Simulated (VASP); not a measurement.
# SnTe (I4mm) in VASP: notebook

Runs on SnTe. Level: PBE. Tasks: single point.

Everything below comes from runs of VASP 6.6.1. Logs are shortened: lines on timing, memory, paths and dates and some standing lists are left out, and cuts for length are marked.

### Step 1. The cell of the first run

The structure is tetragonal, space group I4mm (No. 107). Conventional cell: a = 4.421 Å, b = 4.421 Å, c = 6.252 Å, α = 90.00°, β = 90.00°, γ = 90.00°. Sn (site symmetry 4mm) has 6 Te at 3.06 to 3.20 Å within 4.0 Å. Within 4.0 Å of Te (site symmetry 4mm) lie 6 Sn at 3.06 to 3.20 Å.

### Step 2. Single point, PBE (atoms displaced along a vibrational mode, the cell strained)

INCAR reads:

```
SYSTEM = SnTe
PREC = Accurate
ENCUT = 520
EDIFF = 1E-7
ISMEAR = 0
SIGMA = 0.03
LREAL = .FALSE.
LASPH = .TRUE.
NELM = 100
ALGO = Normal
ISIF = 2
LWAVE = .FALSE.
LCHARG = .TRUE.
GGA = PE
LELF = .TRUE.
LVHAR = .TRUE.
NBANDS = 17
```

KPOINTS reads:

```
regular mesh
0
G
  10 10 10
  0 0 0
```

POSCAR reads:

```
SnTe
1.0
    0.0000000000      3.1260158730      3.1260158730
    3.1260158730      0.0000000000      3.1260158730
    3.1260158730      3.1260158730      0.0000000000
Sn Te
1 1
Direct
    0.0057389344     -0.0057389344     -0.0057389344
    0.4946609020      0.5053390980      0.5053390980
```

Potentials or basis: VASP PAW PBE potentials, release 64 (Sn_d, Te).

Launch:

```bash
> cat potpaw_PBE.64/Sn_d/POTCAR potpaw_PBE.64/Te/POTCAR > POTCAR
> mpirun -np 1 vasp_std > vasp.out
```

OUTCAR:

```text
SYSTEM = SnTe
   PREC = Accurate
   ENCUT = 520
   EDIFF = 1E-7
   ISMEAR = 0
   LREAL = .FALSE.
   LASPH = .TRUE.
   NELM = 100
   ISIF = 2
   GGA = PE

 ion  position               nearest neighbor table
   1  0.006  0.994  0.994-   2 3.06   2 3.13   2 3.13   2 3.13   2 3.13   2 3.20
   2  0.495  0.505  0.505-   1 3.06   1 3.13   1 3.13   1 3.13   1 3.13   1 3.20

  LATTYP: Found a face centered cubic cell.
 ALAT       =     6.2520317460

  Lattice vectors:

 A1 = (   0.0000000000,   3.1260158730,   3.1260158730)
 A2 = (   3.1260158730,   0.0000000000,   3.1260158730)
 A3 = (   3.1260158730,   3.1260158730,   0.0000000000)

Analysis of symmetry for initial positions (statically):
=====================================================================
 Subroutine PRICEL returns:
 Original cell was already a primitive cell.

 Routine SETGRP: Setting up the symmetry group for a
 face centered cubic supercell.

 Subroutine GETGRP returns: Found  8 space group operations
 (whereof  8 operations were pure point group operations)
 out of a pool of 48 trial point group operations.

The static configuration has the point symmetry C_4v.

Analysis of symmetry for dynamics (positions and initial velocities):
=====================================================================
 Subroutine PRICEL returns:
 Original cell was already a primitive cell.

 Routine SETGRP: Setting up the symmetry group for a
 face centered cubic supercell.

 Subroutine GETGRP returns: Found  8 space group operations
 (whereof  8 operations were pure point group operations)
 out of a pool of 48 trial point group operations.

The dynamic configuration has the point symmetry C_4v.

 Subroutine INISYM returns: Found  8 space group operations
 (whereof  8 operations are pure point group operations),
 and found     1 'primitive' translations

----------------------------------------------------------------------------------------

                                     Primitive cell

  volume of cell :      61.0947

  direct lattice vectors                    reciprocal lattice vectors
     0.000000000  3.126015873  3.126015873    -0.159948004  0.159948004  0.159948004
     3.126015873  0.000000000  3.126015873     0.159948004 -0.159948004  0.159948004
     3.126015873  3.126015873  0.000000000     0.159948004  0.159948004 -0.159948004

  length of vectors
     4.420854044  4.420854044  4.420854044     0.277038070  0.277038070  0.277038070

  position of ions in fractional coordinates (direct lattice)
[... 74 lines left out ...]
   LNONCOLLINEAR =      F non collinear calculations
   LSORBIT =      F    spin-orbit coupling
   LASPH  =      T    aspherical Exc in radial PAW
   ENCUT  =  520.0 eV  38.22 Ry    6.18 a.u.   8.22  8.22  8.22*2*pi/ulx,y,z
   NELM   =    100;   NELMIN=  2; NELMDL= -5     # of ELM steps
   EDIFF  = 0.1E-06   stopping-criterion for ELM
   LREAL  =      F    real-space projection
   EDIFFG = 0.1E-05   stopping-criterion for IOM
   NSW    =      0    number of steps for IOM
   IBRION =     -1    ionic relax: 0-MD 1-quasi-New 2-CG
   NFREE  =      0    steps in history (QN), initial steepest desc. (CG)
   ISIF   =      2    stress and relaxation
   ISYM   =      2    0-nonsym 1-usesym 2-fastsym
   POTIM  = 0.5000    time-step for ionic-motion
   TEBEG  =    0.0;   TEEND  =   0.0 temperature during run
   PSTRESS=    0.0 pullay stress
   NELECT =      20.0000    total number of electrons
   NUPDOWN=      -1.0000    fix difference up-down
   EMIN   =  10.00;   EMAX   =-10.00  energy-range for DOS
   EFERMI =   0.00;   METHOD = LEGACY
   ISMEAR =     0;   SIGMA  =   0.03  broadening in eV -4-tet -1-fermi 0-gaus
   EFERMI_NEDOS =   21; number of points for ismear=-14 and -15
   IALGO  =     38    algorithm
   IMIX   =      4    mixing-type and parameters
     AMIX     =   0.40;   BMIX     =  1.00
     AMIX_MAG =   1.60;   BMIX_MAG =  1.00
  volume/ion in A,a.u.               =      30.55       206.14
  Fermi-wavevector in a.u.,A,eV,Ry     =   1.128280  2.132141 17.320439  1.273016
  Thomas-Fermi vector in A             =   2.264970
   LORBIT       =      0    0 simple, 1 ext, 2 COOP (PROOUT), +10 PAW based schemes
   GGA     = PE    functional components
   LHFCALC =     F    Hartree Fock is set to
   AEXX    =    0.0000 exact exchange contribution
   IVDW    =     0    specifies the selected vdW correction
   LEPSILON=     F    determine dielectric tensor
   LRPA    =     F    only Hartree local field effects (RPA)
 non-spin polarized calculation
 Gauss-broadening in eV      SIGMA  =   0.03
  energy-cutoff  :      520.00
  volume of cell :       61.09
 maximum number of plane-waves:      1676
 NGX is ok and might be reduce to    36

 number of electron      20.0000005 magnetization

 Free energy of the ion-electron system (eV)
  ---------------------------------------------------
  ext. energy  EPLUGINS =         0.00000000
  ---------------------------------------------------
  free energy    TOTEN  =        -7.51457582 eV

  energy without entropy =       -7.51457582  energy(sigma->0) =       -7.51457582

 E-fermi :   7.3389     XC(G=0):  -9.6001

 val. band max:        7.2191372936   @ k =   0.5000   0.0000   0.0000
 cond. band min:       7.4582350263   @ k =   0.5000   0.0000   0.0000
 fundamental gap:      0.2390977327
 Fermi energy:         7.3389198090

 k-point     1 :       0.0000    0.0000    0.0000
  band No.  band energies     occupation
      1     -14.6500      2.00000
      2     -14.6495      2.00000
      3     -14.6429      2.00000
      4     -14.6420      2.00000
      5     -14.6420      2.00000
      6      -5.7294      2.00000
[... 457 lines left out ...]
      4     -14.6408      2.00000
      5     -14.6407      2.00000
      6      -5.4987      2.00000
[... 9 lines left out ...]
     16      13.0498      0.00000
     17      14.6649      0.00000

 [... further k-points ...]
[... 5 lines left out ...]
  --------------------------------------------------------------------------------------
  -------------------------------------------------------------------------------------
  Total        1.4119472      1.3554177      1.3554177      0.0000000      0.0000000      0.0000000
  in kB       37.0275945     35.5451372     35.5451372      0.0000000      0.0000000      0.0000000
  external PRESSURE =      36.0392896 kB  Pullay stress =       0.0000000 kB

 VOLUME and BASIS-vectors are now :
 -----------------------------------------------------------------------------
  energy-cutoff  :      520.00
  volume of cell :       61.09
      direct lattice vectors                 reciprocal lattice vectors
     0.000000000  3.126015873  3.126015873    -0.159948004  0.159948004  0.159948004
     3.126015873  0.000000000  3.126015873     0.159948004 -0.159948004  0.159948004
     3.126015873  3.126015873  0.000000000     0.159948004  0.159948004 -0.159948004

 POSITION                                       TOTAL-FORCE (eV/Angst)
 -----------------------------------------------------------------------------------
      6.21615      3.12602      3.12602         0.042306      0.000000      0.000000
      3.15940      3.12602      3.12602        -0.042306      0.000000      0.000000
 -----------------------------------------------------------------------------------
    total drift:                               -0.000527     -0.000000     -0.000000

  FREE ENERGIE OF THE ION-ELECTRON SYSTEM (eV)
  ---------------------------------------------------
  free  energy   TOTEN  =        -7.5145758164 eV

  energy  without entropy=       -7.5145758164  energy(sigma->0) =       -7.51457582
```

OSZICAR:

```text
N       E                     dE             d eps       ncg     rms          rms(c)
DAV:   1     0.126219897933E+03    0.12622E+03   -0.96289E+03  3515   0.138E+03
DAV:   2     0.363234456458E+01   -0.12259E+03   -0.11948E+03  3677   0.331E+02
DAV:   3    -0.724116145155E+01   -0.10874E+02   -0.10759E+02  4375   0.878E+01
DAV:   4    -0.754502558596E+01   -0.30386E+00   -0.30368E+00  4083   0.153E+01
DAV:   5    -0.755734701079E+01   -0.12321E-01   -0.12321E-01  5075   0.299E+00    0.496E+00
DAV:   6    -0.751294480138E+01    0.44402E-01   -0.10053E-01  4602   0.216E+00    0.310E+00
DAV:   7    -0.751449706636E+01   -0.15523E-02   -0.48004E-02  4204   0.110E+00    0.714E-01
DAV:   8    -0.751444883381E+01    0.48233E-04   -0.70331E-03  4389   0.666E-01    0.187E-01
DAV:   9    -0.751457952834E+01   -0.13069E-03   -0.53698E-04  4667   0.234E-01    0.344E-02
DAV:  10    -0.751457179132E+01    0.77370E-05   -0.93759E-05  4572   0.867E-02    0.151E-02
DAV:  11    -0.751457634834E+01   -0.45570E-05   -0.30311E-05  4361   0.459E-02    0.195E-02
DAV:  12    -0.751457613819E+01    0.21015E-06   -0.20087E-06  4360   0.127E-02    0.786E-03
DAV:  13    -0.751457536005E+01    0.77814E-06   -0.99205E-07  4071   0.850E-03    0.944E-03
DAV:  14    -0.751457572826E+01   -0.36821E-06   -0.16885E-07  2966   0.209E-03    0.127E-03
DAV:  15    -0.751457581640E+01   -0.88140E-07   -0.15821E-08  2043   0.822E-04
   1 F= -.75145758E+01 E0= -.75145758E+01  d E =-.172140E-10
```

stdout:

```text
POSCAR found type information on POSCAR SnTe
 POSCAR found :  2 types and       2 ions
 scaLAPACK will be used
 LDA part: xc-table for (Slater+PW92), standard interpolation
 POSCAR, INCAR and KPOINTS ok, starting setup
 FFT: planning ... GRIDC
 FFT: planning ... GRID_SOFT
 FFT: planning ... GRID
 WAVECAR not read
 entering main loop
```

Run time: 45 s. Hardware: 1 thread of Intel Xeon 6975P-C (Granite Rapids), shared host; peak memory 0.27 GiB.

What came out:

```yaml
Free_energy: -7.5146 eV
Pressure: 3.6 GPa
Largest_force: 0.042 eV/Å
Band_gap_on_the_k_mesh: 0.24 eV
```

Forces on the atoms (eV/Å):
```
Sn   0.042  0.000  0.000
Te  -0.042  0.000  0.000
```

Stress tensor (GPa, compression positive):
```
3.70 0.00 0.00
0.00 3.55 0.00
0.00 0.00 3.55
```

Levels at points of the mesh, in eV from the valence-band top:
| k point | band 7 | band 8 | band 9 | band 10 | band 11 | band 12 | band 13 | band 14 |
| --- | --- | --- | --- | --- | --- | --- | --- | --- |
| (0.00, 0.00, 0.00) | -4.54 | -2.18 | -2.17 | -2.17 | 3.40 | 3.40 | 3.45 | 4.75 |
| (0.50, 0.00, 0.00) | -8.43 | -1.85 | -1.83 | 0.00 | 0.24 | 0.37 | 0.41 | 7.87 |
| (0.50, 0.50, 0.00) | -6.45 | -5.71 | -3.82 | -3.82 | 2.09 | 5.10 | 5.11 | 6.61 |
| (0.00, 0.50, 0.50) | -6.53 | -5.63 | -3.82 | -3.82 | 2.12 | 5.09 | 5.09 | 6.63 |

Caveat: the cell differs from its parent crystal (atoms displaced along a vibrational mode, the cell strained); the cell stands under pressure; semilocal functionals underestimate gaps, and a narrow one can read as zero; spin-orbit coupling is left out, which moves the levels of the heavy elements. A k mesh can miss the band edges.

[end of part 1 of 2]
